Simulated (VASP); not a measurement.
Write the native input for VASP 6.6.1 that does the following.

```
Task                   : single point
Functional             : r2SCAN
Potentials or basis    : VASP PAW PBE potentials, release 64 (Sn_d)
Cutoff                 : 550 eV
k mesh                 : 12 × 12 × 12
Occupations            : gaussian, width 0.15 eV
Spin                   : no spin polarisation
Dipole correction      : no
Further INCAR settings : ALGO = Normal; EDIFF = 1e-06; NBANDS = 21
```

Crystal: Sn.

```xyz
2
Lattice="0.0000 3.5052 2.9860 3.5052 0.0000 2.9860 3.5052 3.5052 0.0000" Properties=species:S:1:pos:R:3 pbc="T T T"
Sn    3.5052    3.5052    2.9860
Sn    5.2579    5.2579    4.4789
```

This cell differs from its parent crystal: strain +0.080 along x and y, -0.080 along z.

One way to write it, as run:

POSCAR

```
Sn
1.0
    0.0000000000      3.5052480000      2.9859520000
    3.5052480000      0.0000000000      2.9859520000
    3.5052480000      3.5052480000      0.0000000000
Sn
2
Direct
    0.5000000000      0.5000000000      0.5000000000
    0.7500000000      0.7500000000      0.7500000000
```

INCAR.step1

```
PREC = Accurate
ENCUT = 550
ISMEAR = 0
SIGMA = 0.15
LREAL = F
LASPH = T
NELM = 120
NBANDS = 21
GGA = PE
ALGO = Normal
EDIFF = 1E-5
LWAVE = T
LCHARG = F
GGA_COMPAT = F
```

INCAR.step2

```
PREC = Accurate
ENCUT = 550
EDIFF = 1E-6
ISMEAR = 0
SIGMA = 0.15
LREAL = F
LASPH = T
NELM = 120
ALGO = Normal
ISIF = 2
LWAVE = F
LCHARG = F
METAGGA = R2SCAN
LMIXTAU = T
NBANDS = 21
ISTART = 1
GGA_COMPAT = F
```

KPOINTS

```
regular mesh
0
Gamma
  12 12 12
```

Potentials or basis: VASP PAW PBE potentials, release 64 (Sn_d).

Command:

```bash
$ cat potpaw_PBE.64/Sn_d/POTCAR > POTCAR
$ cp INCAR.step1 INCAR
$ mpirun -np 1 vasp_std > vasp.out
$ cp INCAR.step2 INCAR
$ mpirun -np 1 vasp_std > vasp.out
```

Results of the run:

| Quantity | Value |
| --- | --- |
| Pressure | -1.6 GPa |
| Band gap on the k mesh | zero (bands 14 and 15 overlap by 0.45 eV) |

Caveat: the cell differs from its parent crystal (strain +0.080 along x and y, -0.080 along z); the PAW data sets were made with another functional, which shifts forces and pressure a little; spin-orbit coupling is left out, which moves the levels of the heavy elements.

Wall time 15 min on 1 thread of Oxide Virtual Turin-like Processor, with other jobs on the host, peak memory 0.34 GiB.
